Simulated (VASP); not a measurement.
# K4Mg3VF12 (P4/mmm) in VASP: a series of runs

Runs on K4Mg3VF12. Level: PBEsol+U. Tasks: single point.

All numbers are computed with VASP 6.6.1; they aren't measurements. Logs are shortened: lines on timing, memory, paths and dates and some standing lists are left out, and cuts for length are marked.

## (1) The cell of the first run

It takes space group P4/mmm (No. 123, tetragonal). Conventional cell: a = 5.642 Å, b = 5.642 Å, c = 7.979 Å, α = 90.00°, β = 90.00°, γ = 90.00°. Within 3.7 Å of K (site symmetry 2mm) lie 12 F at 2.81 to 2.83 Å and 6 Mg at 3.45 to 3.46 Å and 2 V at 3.46 Å. Within 2.7 Å of V (site symmetry 4/mmm) lie 6 F at 2.04 to 2.05 Å. Within 2.6 Å of Mg (site symmetry 4/mmm) lie 6 F at 1.94 to 2.00 Å. Mg (site symmetry 4/mmm) has 6 F at 1.95 to 2.00 Å within 2.6 Å. Mg (site symmetry 4/mmm) has 6 F at 1.99 Å within 2.6 Å. F (site symmetry m2m) has 1 Mg at 1.95 Å and 1 V at 2.04 Å within 2.6 Å. Within 2.6 Å of F (site symmetry m2m) lie 2 Mg at 1.99 to 2.00 Å. Within 2.6 Å of F (site symmetry 4mm) lie 1 Mg at 1.94 Å and 1 V at 2.05 Å.

## (2) Single point, PBEsol+U, collinear spin, ferromagnetic start

INCAR

```
SYSTEM = K4Mg3VF12
PREC = Accurate
ENCUT = 520
EDIFF = 1E-6
ISMEAR = 0
SIGMA = 0.05
LREAL = Auto
LASPH = .True.
NELM = 150
ALGO = Normal
ISIF = 2
LWAVE = .False.
LCHARG = .True.
ISPIN = 2
MAGMOM = 0 0 0 0 2.46 0 0 0 0.02 0 0.02 0 0.01 0 0.01 0 0.02 0.02 0 0
LORBIT = 11
LMAXMIX = 4
LDAU = .True.
LDAUTYPE = 2
LDAUL = -1 2 -1 -1
LDAUU = 0 3 0 0
LDAUJ = 0 0 0 0
LDAUPRINT = 1
GGA = PS
LELF = .True.
LVHAR = .True.
NBANDS = 90
```

KPOINTS

```
regular mesh
0
Gamma
  3 3 2
  0 0 0
```

POSCAR

```
K4Mg3VF12
1.0
    3.9897000000      3.9897000000      0.0000000000
   -3.9897000000      3.9897000000      0.0000000000
    0.0000000000      0.0000000000      7.9794000000
K V Mg F
4 1 3 12
Direct
    0.5000000000      0.0000000000      0.2512002981
    0.5000000000      0.0000000000      0.7487997019
    0.0000000000      0.5000000000      0.2512002981
    0.0000000000      0.5000000000      0.7487997019
    0.0000000000      0.0000000000      0.0000000000
    0.0000000000      0.0000000000      0.5000000000
    0.5000000000      0.5000000000      0.0000000000
    0.5000000000      0.5000000000      0.5000000000
    0.2562295092      0.7437704908      0.0000000000
    0.2502879233      0.7497120767      0.5000000000
    0.7437704908      0.2562295092      0.0000000000
    0.7497120767      0.2502879233      0.5000000000
    0.2562295092      0.2562295092      0.0000000000
    0.2502879233      0.2502879233      0.5000000000
    0.7437704908      0.7437704908      0.0000000000
    0.7497120767      0.7497120767      0.5000000000
    0.0000000000      0.0000000000      0.2567536721
    0.0000000000      0.0000000000      0.7432463279
    0.5000000000      0.5000000000      0.2510090051
    0.5000000000      0.5000000000      0.7489909949
```

Potentials or basis: VASP PAW PBE potentials, release 64 (K_sv, V_sv, Mg, F).

The run is started by

```sh
> cat potpaw_PBE.64/K_sv/POTCAR potpaw_PBE.64/V_sv/POTCAR potpaw_PBE.64/Mg/POTCAR potpaw_PBE.64/F/POTCAR > POTCAR
> mpirun -np 1 vasp_std > vasp.out
```

OUTCAR:

```text
SYSTEM = K4Mg3VF12
   PREC = Accurate
   ENCUT = 520
   EDIFF = 1E-6
   ISMEAR = 0
   LREAL = Auto
   LASPH = .True.
   NELM = 150
   ISIF = 2
   ISPIN = 2
   LORBIT = 11
   GGA = PS

 ion  position               nearest neighbor table
   1  0.500  0.000  0.251-  10 2.81  12 2.81  14 2.81  16 2.81  19 2.82  19 2.82  17 2.82  17 2.82
                            13 2.83  11 2.83  15 2.83   9 2.83   8 3.45   6 3.45   6 3.45   8 3.45
   2  0.500  0.000  0.749-  10 2.81  12 2.81  14 2.81  16 2.81  20 2.82  20 2.82  18 2.82  18 2.82
                            13 2.83  11 2.83  15 2.83   9 2.83   8 3.45   6 3.45   6 3.45   8 3.45
   3  0.000  0.500  0.251-  10 2.81  12 2.81  14 2.81  16 2.81  19 2.82  19 2.82  17 2.82  17 2.82
                            13 2.83  11 2.83  15 2.83   9 2.83   6 3.45   6 3.45   8 3.45   8 3.45
   4  0.000  0.500  0.749-  10 2.81  12 2.81  14 2.81  16 2.81  20 2.82  20 2.82  18 2.82  18 2.82
                            13 2.83  11 2.83  15 2.83   9 2.83   6 3.45   6 3.45   8 3.45   8 3.45
   5  0.000  0.000  0.000-   9 2.04  11 2.04  13 2.04  15 2.04  17 2.05  18 2.05
   6  0.000  0.000  0.500-  17 1.94  18 1.94  14 2.00  16 2.00  10 2.00  12 2.00   3 3.45   4 3.45
                             1 3.45   2 3.45   3 3.45   4 3.45   1 3.45   2 3.45
   7  0.500  0.500  0.000-   9 1.95  11 1.95  13 1.95  15 1.95  19 2.00  20 2.00   3 3.46   4 3.46
                             1 3.46   2 3.46   1 3.46   2 3.46   3 3.46   4 3.46
   8  0.500  0.500  0.500-  19 1.99  20 1.99  14 1.99  16 1.99  10 1.99  12 1.99   3 3.45   4 3.45
                             1 3.45   2 3.45   1 3.45   2 3.45   3 3.45   4 3.45
   9  0.256  0.744  0.000-   7 1.95   5 2.04   3 2.83   4 2.83   1 2.83   2 2.83
  10  0.250  0.750  0.500-   8 1.99   6 2.00   3 2.81   4 2.81   1 2.81   2 2.81
  11  0.744  0.256  0.000-   7 1.95   5 2.04   3 2.83   4 2.83   1 2.83   2 2.83
  12  0.750  0.250  0.500-   8 1.99   6 2.00   3 2.81   4 2.81   1 2.81   2 2.81
  13  0.256  0.256  0.000-   7 1.95   5 2.04   3 2.83   4 2.83   1 2.83   2 2.83
  14  0.250  0.250  0.500-   8 1.99   6 2.00   3 2.81   4 2.81   1 2.81   2 2.81
  15  0.744  0.744  0.000-   7 1.95   5 2.04   3 2.83   4 2.83   1 2.83   2 2.83
  16  0.750  0.750  0.500-   8 1.99   6 2.00   3 2.81   4 2.81   1 2.81   2 2.81
  17  0.000  0.000  0.257-   6 1.94   5 2.05   1 2.82   3 2.82   3 2.82   1 2.82
  18  0.000  0.000  0.743-   6 1.94   5 2.05   2 2.82   4 2.82   4 2.82   2 2.82
  19  0.500  0.500  0.251-   8 1.99   7 2.00   1 2.82   3 2.82   1 2.82   3 2.82
  20  0.500  0.500  0.749-   8 1.99   7 2.00   2 2.82   4 2.82   2 2.82   4 2.82

  LATTYP: Found a simple tetragonal cell.
 ALAT       =     5.6422878498
 C/A-ratio  =     1.4142135624

  Lattice vectors:

 A1 = (   3.9897000000,   3.9897000000,   0.0000000000)
 A2 = (  -3.9897000000,   3.9897000000,   0.0000000000)
 A3 = (   0.0000000000,   0.0000000000,   7.9794000000)

Analysis of symmetry for initial positions (statically):
=====================================================================
 Subroutine PRICEL returns:
 Original cell was already a primitive cell.

 Routine SETGRP: Setting up the symmetry group for a
 simple tetragonal supercell.

 Subroutine GETGRP returns: Found 16 space group operations
 (whereof 16 operations were pure point group operations)
 out of a pool of 16 trial point group operations.

The static configuration has the point symmetry D_4h.

Analysis of symmetry for dynamics (positions and initial velocities):
=====================================================================
 Subroutine PRICEL returns:
 Original cell was already a primitive cell.

 Routine SETGRP: Setting up the symmetry group for a
 simple tetragonal supercell.

 Subroutine GETGRP returns: Found 16 space group operations
 (whereof 16 operations were pure point group operations)
 out of a pool of 16 trial point group operations.

The dynamic configuration has the point symmetry D_4h.

Analysis of structural, dynamic, and magnetic symmetry:
=====================================================================
 Subroutine PRICEL returns:
 Original cell was already a primitive cell.

 Routine SETGRP: Setting up the symmetry group for a
 simple tetragonal supercell.

 Subroutine GETGRP returns: Found  8 space group operations
 (whereof  8 operations were pure point group operations)
 out of a pool of 16 trial point group operations.

The overall configuration has the point symmetry D_2h.

 Subroutine INISYM returns: Found  8 space group operations
 (whereof  8 operations are pure point group operations),
 and found     1 'primitive' translations

----------------------------------------------------------------------------------------

                                     Primitive cell

  volume of cell :     254.0275

  direct lattice vectors                    reciprocal lattice vectors
     3.989700000  3.989700000  0.000000000     0.125322706  0.125322706  0.000000000
    -3.989700000  3.989700000  0.000000000    -0.125322706  0.125322706  0.000000000
[... 132 lines left out ...]
   J (eV)           for each species LDAUJ =   0.0  0.0  0.0  0.0
   GGA     = PS    functional components
   LHFCALC =     F    Hartree Fock is set to
   AEXX    =    0.0000 exact exchange contribution
   IVDW    =     0    specifies the selected vdW correction
   LEPSILON=     F    determine dielectric tensor
   LRPA    =     F    only Hartree local field effects (RPA)
 spin polarized calculation
 Gauss-broadening in eV      SIGMA  =   0.05
  energy-cutoff  :      520.00
  volume of cell :      254.03
 maximum number of plane-waves:      6865
 NGX is ok and might be reduce to    42

atom =   5  type =  2  l = 2

 onsite density matrix

spin component  1

  0.9095  0.0000  0.0000  0.0000  0.0000
  0.0000  0.9091  0.0000  0.0000  0.0000
  0.0000  0.0000  0.1071  0.0000 -0.0000
  0.0000  0.0000  0.0000  0.9091  0.0000
  0.0000  0.0000 -0.0000  0.0000  0.1084

spin component  2

  0.0214  0.0000 -0.0000  0.0000 -0.0000
  0.0000  0.0211  0.0000 -0.0000  0.0000
 -0.0000  0.0000  0.0890  0.0000  0.0000
  0.0000 -0.0000  0.0000  0.0211  0.0000
 -0.0000  0.0000  0.0000  0.0000  0.0902

 occupancies and eigenvectors

  o =  0.0211  v =  0.0000  0.0000  0.0000  0.0000  0.0000  0.0000  0.0000  0.0000 -1.0000  0.0000      0.0000  0.0000  0.0000  0.0000  0.0000  0.0000  0.0000  0.0000  0.0000  0.0000
  o =  0.0211  v =  0.0000  0.0000  0.0000  0.0000  0.0000  0.0000 -1.0000  0.0000  0.0000  0.0000      0.0000  0.0000  0.0000  0.0000  0.0000  0.0000  0.0000  0.0000  0.0000  0.0000
  o =  0.0214  v =  0.0000  0.0000  0.0000  0.0000  0.0000  1.0000  0.0000  0.0000  0.0000  0.0000      0.0000  0.0000  0.0000  0.0000  0.0000  0.0000  0.0000  0.0000  0.0000  0.0000
  o =  0.0890  v =  0.0000  0.0000  0.0000  0.0000  0.0000  0.0000 -0.0000 -1.0000  0.0000  0.0001      0.0000  0.0000  0.0000  0.0000  0.0000  0.0000  0.0000  0.0000  0.0000  0.0000
  o =  0.0902  v =  0.0000  0.0000  0.0000  0.0000  0.0000  0.0000  0.0000  0.0001  0.0000  1.0000      0.0000  0.0000  0.0000  0.0000  0.0000  0.0000  0.0000  0.0000  0.0000  0.0000
  o =  0.1071  v =  0.0000 -0.0000 -1.0000  0.0000 -0.0005  0.0000  0.0000  0.0000  0.0000  0.0000      0.0000  0.0000  0.0000  0.0000  0.0000  0.0000  0.0000  0.0000  0.0000  0.0000
  o =  0.1084  v =  0.0000  0.0000  0.0005  0.0000 -1.0000  0.0000  0.0000  0.0000  0.0000  0.0000      0.0000  0.0000  0.0000  0.0000  0.0000  0.0000  0.0000  0.0000  0.0000  0.0000
  o =  0.9091  v =  0.0000 -1.0000 -0.0000  0.0000 -0.0000  0.0000  0.0000  0.0000  0.0000  0.0000      0.0000  0.0000  0.0000  0.0000  0.0000  0.0000  0.0000  0.0000  0.0000  0.0000
  o =  0.9091  v =  0.0000  0.0000  0.0000  1.0000  0.0000  0.0000  0.0000  0.0000  0.0000  0.0000      0.0000  0.0000  0.0000  0.0000  0.0000  0.0000  0.0000  0.0000  0.0000  0.0000
  o =  0.9095  v =  1.0000  0.0000  0.0000  0.0000  0.0000  0.0000  0.0000  0.0000  0.0000  0.0000      0.0000  0.0000  0.0000  0.0000  0.0000  0.0000  0.0000  0.0000  0.0000  0.0000

 number of electron     138.9999892 magnetization       3.0000252

 Free energy of the ion-electron system (eV)
  ---------------------------------------------------
  ext. energy  EPLUGINS =         0.00000000
  ---------------------------------------------------
  free energy    TOTEN  =      -104.31825097 eV

  energy without entropy =     -104.31825097  energy(sigma->0) =     -104.31825097

 E-fermi :   3.3657     XC(G=0): -10.0752

 val. band max:        3.0152458907   @ k =  -0.3333   0.3333   0.0000
 cond. band min:       5.6950462520   @ k =   0.0000   0.0000   0.0000
 fundamental gap:      2.6798003613
 Fermi energy:         3.3657338679

 spin component 1

 k-point     1 :       0.0000    0.0000    0.0000
  band No.  band energies     occupation
      1     -60.5655      1.00000
      2     -34.6479      1.00000
      3     -34.6450      1.00000
      4     -34.6449      1.00000
      5     -26.9463      1.00000
      6     -26.9163      1.00000
[... 661 lines left out ...]
     80       9.5633      0.00000
     81       9.6547      0.00000
 Fermi energy:         3.3657338679

 spin component 2

 k-point     1 :       0.0000    0.0000    0.0000
  band No.  band energies     occupation
      1     -57.9338      1.00000
      2     -32.0591      1.00000
      3     -32.0562      1.00000
      4     -32.0561      1.00000
      5     -26.9455      1.00000
      6     -26.9154      1.00000
[... 661 lines left out ...]
     80       9.5664      0.00000
     81       9.8041      0.00000
 [bands above 81 left out]

------------------------ aborting loop because EDIFF is reached ----------------------------------------

  FORCE on cell =-STRESS in cart. coord.  units (eV):
  Direction    XX          YY          ZZ          XY          YZ          ZX
  --------------------------------------------------------------------------------------
  -------------------------------------------------------------------------------------
  Total        3.3618200      3.3618512      3.2733518     -0.0000000      0.0000000      0.0000000
  in kB       21.2033424     21.2035394     20.6453642     -0.0000000      0.0000000      0.0000000
  external PRESSURE =      21.0174153 kB  Pullay stress =       0.0000000 kB

 VOLUME and BASIS-vectors are now :
 -----------------------------------------------------------------------------
  energy-cutoff  :      520.00
  volume of cell :      254.03
      direct lattice vectors                 reciprocal lattice vectors
     3.989700000  3.989700000  0.000000000     0.125322706  0.125322706  0.000000000
    -3.989700000  3.989700000  0.000000000    -0.125322706  0.125322706  0.000000000
     0.000000000  0.000000000  7.979400000     0.000000000  0.000000000  0.125322706

 POSITION                                       TOTAL-FORCE (eV/Angst)
 -----------------------------------------------------------------------------------
      1.99485      1.99485      2.00443        -0.000000     -0.000000      0.010958
      1.99485      1.99485      5.97497        -0.000000     -0.000000     -0.010958
     -1.99485      1.99485      2.00443        -0.000000     -0.000000      0.010958
     -1.99485      1.99485      5.97497        -0.000000     -0.000000     -0.010958
      0.00000      0.00000      0.00000        -0.000000     -0.000000     -0.000000
      0.00000      0.00000      3.98970        -0.000000     -0.000000     -0.000000
[... 12 lines left out ...]
      0.00000      3.98970      2.00290        -0.000000     -0.000000      0.011883
      0.00000      3.98970      5.97650        -0.000000     -0.000000     -0.011883
 -----------------------------------------------------------------------------------
    total drift:                               -0.000000      0.000000     -0.000000

  FREE ENERGIE OF THE ION-ELECTRON SYSTEM (eV)
  ---------------------------------------------------
  free  energy   TOTEN  =      -104.3182509698 eV

  energy  without entropy=     -104.3182509698  energy(sigma->0) =     -104.31825097

 total charge

# of ion       s       p       d       tot
------------------------------------------
    1        1.954   5.576   0.029   7.560
    2        1.954   5.576   0.029   7.560
    3        1.954   5.576   0.029   7.560
    4        1.954   5.576   0.029   7.560
    5        2.147   6.138   3.160  11.445
    6        0.131   0.169   0.085   0.385
[... 12 lines left out ...]
   19        1.728   4.395   0.000   6.122
   20        1.728   4.395   0.000   6.122
--------------------------------------------------
tot         31.093  81.693   3.529 116.316

 magnetization (x)

# of ion       s       p       d       tot
------------------------------------------
    1       -0.000   0.000   0.001   0.001
    2       -0.000   0.000   0.001   0.001
    3       -0.000   0.000   0.001   0.001
    4       -0.000   0.000   0.001   0.001
    5        0.014   0.014   2.689   2.717
    6       -0.000  -0.000   0.000  -0.001
[... 12 lines left out ...]
   19        0.000  -0.000   0.000   0.000
   20        0.000  -0.000   0.000   0.000
--------------------------------------------------
tot          0.010   0.059   2.691   2.760
```

Run time: 12 min. Hardware: 1 thread of Intel Xeon 8481C, shared host; peak memory 0.53 GiB.

Results:

```yaml
Free_energy: -104.3183 eV
Pressure: 2.1 GPa
Largest_force: 0.114 eV/Å
Band_gap_on_the_k_mesh: 2.68 eV (least direct gap 2.75 eV)
Net_moment: 3.00 μB per cell
Site_moments: K +0.00; V +2.72; Mg -0.00, +0.00 (each value once); F +0.01, +0.00 (each value once) μB
Valence_electrons_inside_the_program's_atomic_spheres: K 7.56; V 11.45; Mg 0.39, 0.40, 0.37; F 6.12
```

Forces on the atoms (eV/Å):
```
K    0.000  0.000  0.011
K    0.000  0.000 -0.011
K    0.000  0.000  0.011
K    0.000  0.000 -0.011
V    0.000  0.000  0.000
Mg   0.000  0.000  0.000
Mg   0.000  0.000  0.000
Mg   0.000  0.000  0.000
F    0.112  0.000  0.000
F    0.001  0.000  0.000
F   -0.112  0.000  0.000
F   -0.001  0.000  0.000
F    0.000  0.112  0.000
F    0.000  0.001  0.000
F    0.000 -0.112  0.000
F    0.000 -0.001  0.000
F    0.000  0.000  0.114
F    0.000  0.000 -0.114
F    0.000  0.000  0.012
F    0.000  0.000 -0.012
```

Levels at points of the mesh, in eV from the valence-band top:
Spin up:
| k point | band 67 | band 68 | band 69 | band 70 | band 71 | band 72 | band 73 | band 74 | band 75 | band 76 |
| --- | --- | --- | --- | --- | --- | --- | --- | --- | --- | --- |
| (0.00, 0.00, 0.00) | -4.50 | -4.44 | -0.14 | -0.07 | -0.07 | 2.68 | 3.96 | 4.32 | 5.44 | 5.49 |
| (0.00, 0.00, 0.50) | -4.61 | -4.44 | -0.14 | -0.07 | -0.07 | 3.59 | 3.73 | 4.15 | 4.33 | 5.95 |
Spin down:
```
           k point  band 65  band 66  band 67  band 68  band 69  band 70  band 71  band 72
(0.00, 0.00, 0.00)    -4.58    -4.48    -4.48    -4.44     2.79     4.81     4.85     4.85
(0.00, 0.00, 0.50)    -4.73    -4.73    -4.58    -4.44     3.75     3.84     4.81     4.83
```

Eigenvalues of the final occupation matrices:
| site | spin | trace | eigenvalues |
| --- | --- | --- | --- |
| site 5 d | 1 | 2.94 | 0.11 0.11 0.91 0.91 0.91 |
| site 5 d | 2 | 0.24 | 0.02 0.02 0.02 0.09 0.09 |

Caveat: the PAW data sets were made with another functional, which shifts forces and pressure a little. The state reached can hang on the start; a lower one may exist.

## (3) Single point, PBEsol+U, collinear spin, ferromagnetic start

INCAR

```
SYSTEM = K4Mg3VF12
ALGO     = Normal         ! electronic algorithm
EDIFF    = 1E-6           ! SCF threshold, eV
ENCUT    = 520            ! plane-wave cutoff, eV
GGA      = PS             ! functional
ISIF     = 2              ! what is computed and relaxed
ISMEAR   = 0              ! smearing method
ISPIN    = 2              ! spin polarisation
LASPH    = .TRUE.         ! aspherical terms in the spheres
LCHARG   = .FALSE.        ! write CHGCAR
LDAU     = .TRUE.         ! DFT+U
LDAUJ    = 0 0 0 0      
LDAUL    = -1 2 -1 -1     ! shell
LDAUPRINT= 1            
LDAUTYPE = 2            
LDAUU    = 0 3 0 0        ! U, eV
LMAXMIX  = 4              ! l up to which the mixer works
LORBIT   = 11             ! projections on sites
LREAL    = Auto         
LWAVE    = .FALSE.        ! write WAVECAR
MAGMOM   = 0 0 0 0 0.81 0 0 0 0 0 0 0 0 0 0 0 0.02 0.02 0 0 ! initial moments
NBANDS   = 90             ! bands
NELM     = 150            ! most SCF steps
PREC     = Accurate       ! precision mode
SIGMA    = 0.05           ! smearing width, eV
```

KPOINTS

```
k-points
0
G
  3 3 2
  0 0 0
```

POSCAR is that of step 2.

Potentials or basis: VASP PAW PBE potentials, release 64 (K_sv, V_sv, Mg, F).

The run is started by

```sh
> cat potpaw_PBE.64/K_sv/POTCAR potpaw_PBE.64/V_sv/POTCAR potpaw_PBE.64/Mg/POTCAR potpaw_PBE.64/F/POTCAR > POTCAR
> mpirun -np 1 vasp_std > vasp.out
```

Run time: 13 min. Hardware: 1 thread of Intel Xeon (Emerald Rapids), shared host; peak memory 0.49 GiB.

Results (log left out):

```yaml
Free_energy: -104.3183 eV
Pressure: 2.1 GPa
Largest_force: 0.114 eV/Å
Band_gap_on_the_k_mesh: 2.68 eV (least direct gap 2.75 eV)
Net_moment: 3.00 μB per cell
Site_moments: K +0.00; V +2.72; Mg -0.00, +0.00 (each value once); F +0.01, +0.00 (each value once) μB
Valence_electrons_inside_the_program's_atomic_spheres: K 7.56; V 11.45; Mg 0.39, 0.40, 0.37; F 6.12
```

Forces in eV/Å, atoms in the order of the input:
```
K    0.000  0.000  0.011
K    0.000  0.000 -0.011
K    0.000  0.000  0.011
K    0.000  0.000 -0.011
V    0.000  0.000  0.000
Mg   0.000  0.000  0.000
Mg   0.000  0.000  0.000
Mg   0.000  0.000  0.000
F    0.112  0.000  0.000
F    0.001  0.000  0.000
F   -0.112  0.000  0.000
F   -0.001  0.000  0.000
F    0.000  0.112  0.000
F    0.000  0.001  0.000
F    0.000 -0.112  0.000
F    0.000 -0.001  0.000
F    0.000  0.000  0.114
F    0.000  0.000 -0.114
F    0.000  0.000  0.011
F    0.000  0.000 -0.011
```

Levels at points of the mesh, in eV from the valence-band top:
Spin up:
```tsv
k point	band 67	band 68	band 69	band 70	band 71	band 72	band 73	band 74	band 75	band 76
(0.00, 0.00, 0.00)	-4.49	-4.43	-0.14	-0.07	-0.07	2.68	3.96	4.32	5.44	5.49
(0.00, 0.00, 0.50)	-4.61	-4.43	-0.14	-0.07	-0.07	3.59	3.73	4.15	4.33	5.95
```
Spin down:
```
           k point  band 64  band 65  band 66  band 67  band 68  band 69  band 70  band 71  band 72  band 73
(0.00, 0.00, 0.00)    -4.80    -4.58    -4.48    -4.48    -4.43     2.79     4.81     4.85     4.85     5.10
(0.00, 0.00, 0.50)    -4.82    -4.73    -4.73    -4.58    -4.43     3.75     3.84     4.81     4.83     4.83
```

Eigenvalues of the final occupation matrices:
| site | spin | trace | eigenvalues |
| --- | --- | --- | --- |
| site 5 d | 1 | 2.94 | 0.11 0.11 0.91 0.91 0.91 |
| site 5 d | 2 | 0.24 | 0.02 0.02 0.02 0.09 0.09 |

Caveat: the PAW data sets were made with another functional, which shifts forces and pressure a little.
